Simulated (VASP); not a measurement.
## CoO: single point with PBE+U

Crystal: CoO.

```
Co O
1.0
     2.61615    0.00000    0.00000
     0.00000    2.61615    0.00000
     0.00000    0.00000    2.61615
Co O
1 1
Direct
  0.00000 0.00000 0.00000
  0.50000 0.50000 0.50000
```

```
Program             : VASP 6.6.1
Task                : single point
Functional          : PBE
Potentials or basis : VASP PAW PBE potentials, release 64 (Co_sv, O)
Cutoff              : 700 eV
k mesh              : 16 × 16 × 16
Occupations         : gaussian, width 0.05 eV
Spin                : collinear spin, ferromagnetic start
Starting moments    : [3.0, 0.0] μB
Hubbard terms       : Co d U = 1.0 eV
```

| Property | Result |
| --- | --- |
| Pressure | 5.0 GPa |
| Band gap on the k mesh | 0.17 eV (least direct gap 0.21 eV) |
| Net moment | 3.00 μB per cell |
| Site moments | Co +2.54; O +0.35 μB |
| Valence electrons inside the program's atomic spheres | Co 14.88; O 4.96 |

Levels at points of the mesh, in eV from the valence-band top:
Spin up:
```
           k point  band 11  band 12  band 13  band 14  band 15  band 16
(0.00, 0.00, 0.00)    -2.61    -2.61    -2.61     0.65    15.32    15.32
(0.50, 0.00, 0.00)    -1.69    -0.47    -0.47     6.10     8.06    16.35
(0.50, 0.50, 0.00)    -3.83    -1.72    -1.66     5.52    11.15    11.15
(0.50, 0.50, 0.50)    -0.70    -0.70    -0.70     6.65     6.65     6.65
```
Spin down:
```
           k point  band 6  band 7  band 8  band 9  band 10  band 11  band 12  band 13  band 14  band 15
(0.00, 0.00, 0.00)   -3.12   -3.12   -1.95   -1.95    -1.95     1.17     1.17     1.17     1.36    15.72
(0.50, 0.00, 0.00)   -8.09   -2.72   -2.68   -2.68    -0.14     1.27     2.27     2.28     6.59     8.99
(0.50, 0.50, 0.00)   -5.63   -5.63   -2.68   -0.98    -0.04     0.17     0.42     0.42     6.55    11.77
(0.50, 0.50, 0.50)   -5.93   -5.93   -5.93    0.00     0.00     2.61     2.61     2.61     7.07     7.07
```

Eigenvalues of the final occupation matrices:
| site | spin | trace | eigenvalues |
| --- | --- | --- | --- |
| site 1 d | 1 | 4.61 | 0.90 0.90 0.94 0.94 0.94 |
| site 1 d | 2 | 2.09 | 0.12 0.12 0.12 0.86 0.86 |

Run time: 100 s on 1 thread of Intel(R) Xeon(R) Platinum 8559C (Emerald Rapids), with other jobs on the host, peak memory 0.26 GiB.

Caveat: the cell stands under pressure; a cell with one magnetic atom can't hold antiferromagnetic order, which such compounds often take. The state reached can hang on the start; a lower one may exist.
